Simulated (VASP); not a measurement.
The system is MoS2.

```
Mo S
1.0
     1.58000    0.91221    6.15000
    -1.58000    0.91221    6.15000
     0.00000   -1.82443    6.15000
Mo S
1 2
Direct
  0.00000 0.00000 0.00000
  0.25000 0.25000 0.25000
  0.41700 0.41700 0.41700
```

Base run:

```yaml
Program: VASP 6.6.1
Functional: PBE
Potentials_or_basis: VASP PAW PBE potentials, release 64 (Mo_sv, S)
Cutoff: 500 eV
k_mesh: 6 × 6 × 6
Occupations: gaussian, width 0.15 eV
Spin: no spin polarisation
```

Its results: band gap on the k mesh 0.94 eV (least direct gap 1.71 eV); pressure 5.2 GPa; largest force 0.512 eV/Å.

Problem. The run is repeated on the same cell with these changes: k mesh from 6 × 6 × 6 to 4 × 4 × 4. What comes out?

Solution. Band gap on the k mesh 1.23 eV (least direct gap 2.12 eV); pressure 4.8 GPa; largest force 0.471 eV/Å.

Caveats: some runs use coarse meshes; the cell stands under pressure (at least some runs).

A k mesh can miss the band edges.

Cost: of two timed runs behind this (PBE single point; inputs of 3 atoms), the shorter took 46 s of wall time and the longer 96 s, on one MPI rank of AMD EPYC 7R43 (Zen 3). Launch command: `mpirun -np 1 vasp_std > vasp.out`. The hosts were shared with other jobs, which can slow a run.
